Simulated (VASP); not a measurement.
# MnF2 (P4_2/mnm) in VASP: settings compared

MnF2 is run at these levels: revPBE+D4+U, revPBE+D3(BJ)+U; tasks: single point.

Everything below comes from runs of VASP 6.6.1. Logs are shortened: lines on timing, memory, paths and dates and some standing lists are left out, and cuts for length are marked.

## Step 1: The cell of the first run

Symmetry: P4_2/mnm, No. 136, tetragonal system. The conventional cell has a = 4.874 Å, b = 4.874 Å, c = 3.363 Å, α = 90.00°, β = 90.00°, γ = 90.00°. Mn (site symmetry mmm) has 6 F at 2.10 to 2.15 Å within 2.8 Å. Within 2.8 Å of F (site symmetry m2m) lie 3 Mn at 2.10 to 2.15 Å and 1 F at 2.69 Å.

## Step 2: Single point, revPBE+D4+U, collinear spin, ferromagnetic start (13.31 Å³/atom)

INCAR reads:

```
SYSTEM = MnF2
  PREC = Accurate
  ENCUT = 520
  EDIFF = 1E-7
  ISMEAR = 0
  SIGMA = 0.05
  LREAL = .FALSE.
  LASPH = .TRUE.
  NELM = 150
  ALGO = Normal
  ISIF = 2
  LWAVE = .FALSE.
  LCHARG = .FALSE.
  ISPIN = 2
  MAGMOM = 4.67 4.67 0.07 0.07 0.07 0.07
  LORBIT = 11
  LMAXMIX = 4
  LDAU = .TRUE.
  LDAUTYPE = 2
  LDAUL = 2 -1
  LDAUU = 3.9 0
  LDAUJ = 0 0
  LDAUPRINT = 1
  GGA = RE
  IVDW = 13
  NBANDS = 40
```

KPOINTS reads:

```
Automatic mesh
0
G
  6 6 8
  0 0 0
```

POSCAR reads:

```
MnF2
1.0
    4.8739697346      0.0000000000      0.0000000000
    0.0000000000      4.8739697346      0.0000000000
    0.0000000000      0.0000000000      3.3625085966
Mn F
2 4
Direct
    0.0000000000      0.0000000000      0.0000000000
    0.5000000000      0.5000000000      0.5000000000
    0.3046414953      0.3046414953      0.0000000000
    0.1953585047      0.8046414953      0.5000000000
    0.6953585047      0.6953585047      0.0000000000
    0.8046414953      0.1953585047      0.5000000000
```

Potentials or basis: VASP PAW PBE potentials, release 64 (Mn_pv, F).

Started as:

```bash
$ cat potpaw_PBE.64/Mn_pv/POTCAR potpaw_PBE.64/F/POTCAR > POTCAR
$ mpirun -np 1 vasp_std > vasp.out
```

OUTCAR:

```text
SYSTEM = MnF2
   PREC = Accurate
   ENCUT = 520
   EDIFF = 1E-7
   ISMEAR = 0
   LREAL = .FALSE.
   LASPH = .TRUE.
   NELM = 150
   ISIF = 2
   ISPIN = 2
   LORBIT = 11
   GGA = RE
   IVDW = 13

 ion  position               nearest neighbor table
   1  0.000  0.000  0.000-   3 2.10   5 2.10   4 2.15   6 2.15   4 2.15   6 2.15
   2  0.500  0.500  0.500-   4 2.10   6 2.10   5 2.15   3 2.15   3 2.15   5 2.15
   3  0.305  0.305  0.000-   1 2.10   2 2.15   2 2.15
   4  0.195  0.805  0.500-   2 2.10   1 2.15   1 2.15
   5  0.695  0.695  0.000-   1 2.10   2 2.15   2 2.15
   6  0.805  0.195  0.500-   2 2.10   1 2.15   1 2.15

  LATTYP: Found a simple tetragonal cell.
 ALAT       =     4.8739697346
 C/A-ratio  =     0.6898911523

  Lattice vectors:

 A1 = (   4.8739697346,   0.0000000000,   0.0000000000)
 A2 = (   0.0000000000,   4.8739697346,   0.0000000000)
 A3 = (   0.0000000000,   0.0000000000,   3.3625085966)

Analysis of symmetry for initial positions (statically):
=====================================================================
 Subroutine PRICEL returns:
 Original cell was already a primitive cell.

 Routine SETGRP: Setting up the symmetry group for a
 simple tetragonal supercell.

 Subroutine GETGRP returns: Found 16 space group operations
 (whereof  8 operations were pure point group operations)
 out of a pool of 16 trial point group operations.

The static configuration has the point symmetry D_2h.
 The point group associated with its full space group is D_4h.

Analysis of symmetry for dynamics (positions and initial velocities):
=====================================================================
 Subroutine PRICEL returns:
 Original cell was already a primitive cell.

 Routine SETGRP: Setting up the symmetry group for a
 simple tetragonal supercell.

 Subroutine GETGRP returns: Found 16 space group operations
 (whereof  8 operations were pure point group operations)
 out of a pool of 16 trial point group operations.

The dynamic configuration has the point symmetry D_2h.
 The point group associated with its full space group is D_4h.

Analysis of structural, dynamic, and magnetic symmetry:
=====================================================================
 Subroutine PRICEL returns:
 Original cell was already a primitive cell.

 Routine SETGRP: Setting up the symmetry group for a
 simple tetragonal supercell.

 Subroutine GETGRP returns: Found 16 space group operations
 (whereof  8 operations were pure point group operations)
[... 218 lines left out ...]
  o =  0.9800  v =  0.0000 -0.7071  0.0000 -0.7071 -0.0000  0.0000  0.0000  0.0000  0.0000  0.0000      0.0000  0.0000  0.0000  0.0000  0.0000  0.0000  0.0000  0.0000  0.0000  0.0000
  o =  0.9853  v = -0.7859  0.0000 -0.6184  0.0000 -0.0000  0.0000  0.0000  0.0000  0.0000  0.0000      0.0000  0.0000  0.0000  0.0000  0.0000  0.0000  0.0000  0.0000  0.0000  0.0000

 number of electron      54.0000002 magnetization      10.0000017

 Free energy of the ion-electron system (eV)
  ---------------------------------------------------
  ext. energy  EPLUGINS =         0.00000000
  ---------------------------------------------------
  free energy    TOTEN  =       -36.49485749 eV

  energy without entropy =      -36.49485749  energy(sigma->0) =      -36.49485749

 E-fermi :   2.3031     XC(G=0):  -9.3232

 val. band max:        2.0850834750   @ k =   0.0000   0.0000   0.0000
 cond. band min:       4.6765591099   @ k =   0.0000   0.0000   0.0000
 fundamental gap:      2.5914756349
 Fermi energy:         2.3030947092

 spin component 1

 k-point     1 :       0.0000    0.0000    0.0000
  band No.  band energies     occupation
      1     -46.8856      1.00000
      2     -46.8856      1.00000
      3     -46.8152      1.00000
      4     -46.8134      1.00000
      5     -46.8122      1.00000
      6     -46.8122      1.00000
[... 2009 lines left out ...]
     38      14.7158      0.00000
     39      15.3523      0.00000

 [... further k-points ...]

 [bands above 39 left out]

------------------------ aborting loop because EDIFF is reached ----------------------------------------

  DFT-D4 for vdW energy calculation

  Edisp (eV):   -1.75473

  FORCE on cell =-STRESS in cart. coord.  units (eV):
  Direction    XX          YY          ZZ          XY          YZ          ZX
  --------------------------------------------------------------------------------------
  -------------------------------------------------------------------------------------
  Total       1.40768     1.40768     1.25023     0.00000     0.00000     0.00000
  in kB      28.23478    28.23478    25.07674     0.00000     0.00000     0.00000
  external pressure =       27.18 kB  Pullay stress =        0.00 kB

 VOLUME and BASIS-vectors are now :
 -----------------------------------------------------------------------------
  energy-cutoff  :      520.00
  volume of cell :       79.88
      direct lattice vectors                 reciprocal lattice vectors
     4.873969735  0.000000000  0.000000000     0.205171565  0.000000000  0.000000000
     0.000000000  4.873969735  0.000000000     0.000000000  0.205171565  0.000000000
     0.000000000  0.000000000  3.362508597     0.000000000  0.000000000  0.297397009

 POSITION                                       TOTAL-FORCE (eV/Angst)
 -----------------------------------------------------------------------------------
      0.00000      0.00000      0.00000         0.000000      0.000000      0.000000
      2.43698      2.43698      1.68125         0.000000      0.000000      0.000000
      1.48481      1.48481      0.00000         0.007676      0.007676     -0.000000
      0.95217      3.92180      1.68125        -0.007676      0.007676      0.000000
      3.38916      3.38916      0.00000        -0.007676     -0.007676      0.000000
      3.92180      0.95217      1.68125         0.007676     -0.007676      0.000000
 -----------------------------------------------------------------------------------
    total drift:                                0.000000      0.000000      0.000000

  FREE ENERGIE OF THE ION-ELECTRON SYSTEM (eV)
  ---------------------------------------------------
  free  energy   TOTEN  =       -38.2495879019 eV

  energy  without entropy=      -38.2495879019  energy(sigma->0) =      -38.24958790

 total charge

# of ion       s       p       d       tot
------------------------------------------
    1        0.158   6.140   4.942  11.240
    2        0.158   6.140   4.942  11.240
    3        1.737   4.388   0.000   6.125
    4        1.737   4.388   0.000   6.125
    5        1.737   4.388   0.000   6.125
    6        1.737   4.388   0.000   6.125
--------------------------------------------------
tot          7.262  29.832   9.884  46.979

 magnetization (x)

# of ion       s       p       d       tot
------------------------------------------
    1        0.024   0.023   4.653   4.699
    2        0.024   0.023   4.653   4.699
    3        0.006   0.046   0.000   0.052
    4        0.006   0.046   0.000   0.052
    5        0.006   0.046   0.000   0.052
    6        0.006   0.046   0.000   0.052
--------------------------------------------------
tot          0.074   0.228   9.305   9.607
```

OSZICAR:

```text
N       E                     dE             d eps       ncg     rms          rms(c)
DAV:   1     0.688917604308E+03    0.68892E+03   -0.29908E+04  8152   0.152E+03
DAV:   2     0.230270017508E+02   -0.66589E+03   -0.61860E+03  8344   0.464E+02
DAV:   3    -0.362410189447E+02   -0.59268E+02   -0.58616E+02  9264   0.150E+02
DAV:   4    -0.371749586981E+02   -0.93394E+00   -0.93334E+00  8456   0.206E+01
DAV:   5    -0.371861993701E+02   -0.11241E-01   -0.11240E-01  9128   0.225E+00    0.210E+01
DAV:   6    -0.353616920577E+02    0.18245E+01   -0.16131E+01  8896   0.310E+01    0.155E+01
DAV:   7    -0.361122276186E+02   -0.75054E+00   -0.17012E+00  8376   0.109E+01    0.993E+00
DAV:   8    -0.350999819670E+02    0.10122E+01   -0.47719E-01  8472   0.777E+00    0.579E+00
DAV:   9    -0.364940369930E+02   -0.13941E+01   -0.13745E-01  8696   0.492E+00    0.970E-01
DAV:  10    -0.364932819198E+02    0.75507E-03   -0.36594E-02  8648   0.138E+00    0.295E-01
DAV:  11    -0.364939871491E+02   -0.70523E-03   -0.15930E-03  8512   0.267E-01    0.131E-01
DAV:  12    -0.364946433843E+02   -0.65624E-03   -0.94769E-04  8208   0.253E-01    0.107E-01
DAV:  13    -0.364948273593E+02   -0.18398E-03   -0.12314E-04  8600   0.702E-02    0.405E-02
DAV:  14    -0.364948430046E+02   -0.15645E-04   -0.20749E-05  8496   0.369E-02    0.249E-02
DAV:  15    -0.364948560710E+02   -0.13066E-04   -0.21468E-05  8352   0.292E-02    0.351E-03
DAV:  16    -0.364948568642E+02   -0.79318E-06   -0.12167E-06  8648   0.105E-02    0.506E-03
DAV:  17    -0.364948574844E+02   -0.62024E-06   -0.41974E-07  7656   0.455E-03    0.135E-03
DAV:  18    -0.364948574863E+02   -0.19136E-08   -0.10501E-07  5992   0.207E-03
   1 F= -.38249588E+02 E0= -.38249588E+02  d E =-.271242E-12  mag=    10.0000
```

Run time: 2.1 min. Hardware: 1 thread of Intel Xeon 6975P-C (Granite Rapids), shared host; peak memory 0.36 GiB.

What came out:

| Property | Result |
| --- | --- |
| Free energy | -38.2496 eV |
| Pressure | 2.7 GPa |
| Largest force | 0.011 eV/Å |
| Band gap on the k mesh | 2.59 eV |
| Net moment | 10.00 μB per cell |
| Site moments | Mn +4.70; F +0.05 μB |
| Valence electrons inside the program's atomic spheres | Mn 11.24; F 6.12 |
| Dispersion energy per atom | -0.292 eV |

Forces on the atoms (eV/Å):
```
Mn   0.000  0.000  0.000
Mn   0.000  0.000  0.000
F    0.008  0.008  0.000
F   -0.008  0.008  0.000
F   -0.008 -0.008  0.000
F    0.008 -0.008  0.000
```

Levels at points of the mesh, in eV from the valence-band top:
Spin up:
| k point | band 30 | band 31 | band 32 | band 33 | band 34 | band 35 |
| --- | --- | --- | --- | --- | --- | --- |
| (0.00, 0.00, 0.00) | -0.62 | -0.62 | 0.00 | 2.59 | 7.97 | 7.97 |
| (0.50, 0.00, 0.00) | -0.86 | -0.76 | -0.76 | 4.94 | 4.94 | 9.22 |
| (0.50, 0.50, 0.00) | -1.27 | -0.62 | -0.62 | 6.31 | 6.31 | 7.11 |
| (0.00, 0.00, 0.50) | -1.51 | -1.16 | -1.16 | 7.06 | 7.06 | 10.91 |
| (0.50, 0.00, 0.50) | -1.80 | -0.31 | -0.31 | 8.18 | 8.18 | 8.35 |
| (0.50, 0.50, 0.50) | -1.53 | -0.90 | -0.90 | 8.06 | 8.06 | 9.47 |
Spin down:
```tsv
k point	band 20	band 21	band 22	band 23	band 24	band 25
(0.00, 0.00, 0.00)	-3.22	-3.22	-2.94	3.59	4.78	5.22
(0.50, 0.00, 0.00)	-3.95	-3.24	-3.24	4.94	4.94	5.50
(0.50, 0.50, 0.00)	-3.66	-3.51	-3.51	4.88	4.88	5.44
(0.00, 0.00, 0.50)	-3.80	-3.58	-3.58	5.29	5.29	5.33
(0.50, 0.00, 0.50)	-3.61	-3.42	-3.42	5.01	5.01	5.36
(0.50, 0.50, 0.50)	-3.39	-3.31	-3.31	5.31	5.31	5.33
```

Eigenvalues of the final occupation matrices:
```
    site  spin  trace               eigenvalues
site 1 d     1   4.81  0.95 0.95 0.95 0.98 0.99
site 1 d     2   0.15  0.01 0.01 0.01 0.05 0.06
site 2 d     1   4.81  0.95 0.95 0.95 0.98 0.99
site 2 d     2   0.15  0.01 0.01 0.01 0.05 0.06
```

Caveat: the PAW data sets were made with another functional, which shifts forces and pressure a little; the run started ferromagnetic, and an antiferromagnetic order may lie lower in energy.

## Step 3: Single point, revPBE+D3(BJ)+U, collinear spin, ferromagnetic start (14.40 Å³/atom)

This run uses another cell than the first one, of 14.40 Å³/atom.

INCAR reads:

```
SYSTEM = MnF2
PREC = Accurate
ENCUT = 520
EDIFF = 1E-6
ISMEAR = 0
SIGMA = 0.05
LREAL = .FALSE.
LASPH = .TRUE.
NELM = 150
ALGO = Normal
ISIF = 2
LWAVE = .FALSE.
LCHARG = .FALSE.
ISPIN = 2
MAGMOM = 4.76 4.76 0.06 0.06 0.06 0.06
LORBIT = 11
LMAXMIX = 4
LDAU = .TRUE.
LDAUTYPE = 2
LDAUL = 2 -1
LDAUU = 3.9 0
LDAUJ = 0 0
LDAUPRINT = 1
GGA = RE
IVDW = 12
NBANDS = 40
```

KPOINTS reads:

```
regular mesh
0
G
  6 6 8
  0 0 0
```

POSCAR reads:

```
MnF2
1.0
    5.0382834500      0.0000000000      0.0000000000
    0.0000000000      5.0382834500      0.0000000000
    0.0000000000      0.0000000000      3.4045342811
Mn F
2 4
Direct
    0.0000000000      0.0000000000      0.0000000000
    0.5000000000      0.5000000000      0.5000000000
    0.3057486254      0.3057486254      0.0000000000
    0.1942513746      0.8057486254      0.5000000000
    0.6942513746      0.6942513746      0.0000000000
    0.8057486254      0.1942513746      0.5000000000
```

Potentials or basis: VASP PAW PBE potentials, release 64 (Mn_pv, F).

Started as:

```bash
$ cat potpaw_PBE.64/Mn_pv/POTCAR potpaw_PBE.64/F/POTCAR > POTCAR
$ mpirun -np 1 vasp_std > vasp.out
```

Wall time 5 min (1 thread of Intel Xeon (Emerald Rapids), shared host); peak memory 0.4 GiB.

The run converged. Its results:

| Quantity | Value |
| --- | --- |
| Free energy | -38.1874 eV |
| Pressure | -3.7 GPa |
| Largest force | 0.008 eV/Å |
| Band gap on the k mesh | 2.75 eV |
| Net moment | 10.00 μB per cell |
| Site moments | Mn +4.71; F +0.04 μB |
| Valence electrons inside the program's atomic spheres | Mn 11.18; F 6.11 |
| Dispersion energy per atom | -0.261 eV |

Forces on the atoms (eV/Å):
```
Mn   0.000  0.000  0.000
Mn   0.000  0.000  0.000
F   -0.005 -0.005  0.000
F    0.005 -0.005  0.000
F    0.005  0.005  0.000
F   -0.005  0.005  0.000
```

Stress tensor (GPa, compression positive):
```
-3.58  0.00  0.00
 0.00 -3.58  0.00
 0.00  0.00 -3.80
```

Levels at points of the mesh, in eV from the valence-band top:
Spin up:
| k point | band 29 | band 30 | band 31 | band 32 | band 33 | band 34 | band 35 | band 36 |
| --- | --- | --- | --- | --- | --- | --- | --- | --- |
| (0.00, 0.00, 0.00) | -1.48 | -0.45 | -0.45 | 0.00 | 2.75 | 8.15 | 8.15 | 8.68 |
| (0.50, 0.00, 0.00) | -0.78 | -0.78 | -0.56 | -0.56 | 4.97 | 4.97 | 9.29 | 9.29 |
| (0.50, 0.50, 0.00) | -1.20 | -1.20 | -0.46 | -0.46 | 6.12 | 6.12 | 7.28 | 7.28 |
| (0.00, 0.00, 0.50) | -1.27 | -1.27 | -1.09 | -1.09 | 7.08 | 7.08 | 10.72 | 10.72 |
| (0.50, 0.00, 0.50) | -1.57 | -1.57 | -0.23 | -0.23 | 8.01 | 8.01 | 8.47 | 8.47 |
| (0.50, 0.50, 0.50) | -1.28 | -1.28 | -0.83 | -0.83 | 7.82 | 7.82 | 9.65 | 9.65 |
Spin down:
```csv
k point,band 18,band 19,band 20,band 21,band 22,band 23,band 24,band 25,band 26,band 27
"(0.00, 0.00, 0.00)",-3.59,-3.00,-2.61,-2.61,-2.34,3.82,5.10,5.42,5.61,5.68
"(0.50, 0.00, 0.00)",-3.40,-3.29,-3.29,-2.62,-2.62,5.23,5.23,5.72,5.72,5.78
"(0.50, 0.50, 0.00)",-3.37,-3.01,-3.01,-2.86,-2.86,5.16,5.16,5.70,5.70,5.75
"(0.00, 0.00, 0.50)",-3.50,-3.07,-3.07,-2.92,-2.92,5.53,5.53,5.54,5.54,5.66
"(0.50, 0.00, 0.50)",-3.60,-2.95,-2.95,-2.77,-2.77,5.30,5.30,5.60,5.60,5.90
"(0.50, 0.50, 0.50)",-3.48,-2.74,-2.74,-2.71,-2.71,5.55,5.55,5.55,5.55,5.80
```

Eigenvalues of the final occupation matrices:
| site | spin | trace | eigenvalues |
| --- | --- | --- | --- |
| site 1 d | 1 | 4.80 | 0.95 0.95 0.95 0.98 0.98 |
| site 1 d | 2 | 0.13 | 0.01 0.01 0.01 0.05 0.05 |
| site 2 d | 1 | 4.80 | 0.95 0.95 0.95 0.98 0.98 |
| site 2 d | 2 | 0.13 | 0.01 0.01 0.01 0.05 0.05 |

Caveat: the cell stands under tension; the PAW data sets were made with another functional, which shifts forces and pressure a little; the run started ferromagnetic, and an antiferromagnetic order may lie lower in energy.
